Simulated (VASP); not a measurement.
Input of a VASP 6.6.1 run:

INCAR

```
  ALGO = Normal
  EDIFF = 1E-6
  ENCUT = 520
  GGA = PE
  GGA_COMPAT = False
  ISIF = 2
  ISMEAR = -1
  IVDW = 12
  LASPH = True
  LCHARG = True
  LELF = True
  LREAL = Auto
  LVHAR = True
  LWAVE = False
  NBANDS = 96
  NELM = 120
  PREC = Accurate
  SIGMA = 0.05
```

File KPOINTS:

```
k-points
0
Gamma
  1 1 1
```

File POSCAR:

```
H2CSO2
1.0
    8.2031320000      0.0000000000      0.0000000000
    0.0000000000      8.2031320000      0.0000000000
    0.0000000000      0.0000000000      8.2031320000
C H S O
6 12 6 12
Direct
    0.4107211733      0.5992589172      0.2719692917
    0.4245451615      0.7475071717      0.2063845858
    0.9090552243     -0.0131535126      0.1283046524
    0.8543809852     -0.0335115905     -0.0235275990
    0.6459849726      0.3116248769      0.4948597682
    0.5972352999      0.1677895711      0.5586159043
    0.4685161716      0.4917633899      0.2161979107
    0.3498297967      0.5744147479      0.3908385236
    0.4921900562      0.7906492301      0.0956951564
    0.3785627246      0.8485905140      0.2703601502
    1.0419434918     -0.0154453202      0.1490772061
    0.8292564352     -0.0277698811      0.2257674264
    0.9401896739     -0.0468113886     -0.1292189374
    0.7222972884     -0.0441416766     -0.0397165375
    0.7445692694      0.3291913381      0.4156948834
    0.5748657952      0.4168895490      0.5250189806
    0.6759125661      0.0647069924      0.5451698205
    0.5160833691      0.1656928110      0.6604916269
    0.1819792733      0.3255707698      0.8242339633
   -0.1179305660      0.6711217130      0.5095980413
    0.3918015704      0.8185166349      0.7178721493
    0.2486123593      0.1648760498      0.4425017176
    0.0733500326      0.6657944795      0.0874665920
    0.7296237583      0.3831951016      0.9517340450
    0.3436004687      0.3949345201      0.7920511336
    0.1711785206      0.1533804405      0.8046195039
   -0.1307427456      0.8427390904      0.5632482813
    0.0387778717      0.5922615898      0.5366608754
    0.4722220732      0.9521485208      0.8064602642
    0.4871432034      0.7154340562      0.6001000593
    0.2067381093      0.2376165591      0.2890968962
    0.2487220735     -0.0137630359      0.4473291421
    0.1188570414      0.6649411469     -0.0855770698
   -0.0228083615      0.5218616499      0.1360577887
    0.6284550828      0.3181467761      1.0842444081
    0.6752786619      0.5350273530      0.8735200165
```

Potentials or basis: VASP PAW PBE potentials, release 64 (C, H, S, O).

The run is started by

```sh
$ cat potpaw_PBE.64/C/POTCAR potpaw_PBE.64/H/POTCAR potpaw_PBE.64/S/POTCAR potpaw_PBE.64/O/POTCAR > POTCAR
$ mpirun -np 1 vasp_gam > vasp.out
```

(1) Estimate the band gap on the k mesh.

(2) What does it give for the dispersion energy per atom?

(3) Estimate the largest force.

Results:

(1) 2.06 eV.

(2) -0.070 eV.

(3) 2.610 eV/Å.

Caveat: the k points lie up to 0.77 Å⁻¹ apart; the atoms stand as in a frame of molecular dynamics.

Timing: the PBE+D3(BJ) single point behind this (36 atoms in its input) took 2.2 min (wall time) on one MPI rank of Intel Xeon (Emerald Rapids). The host was shared with other jobs.
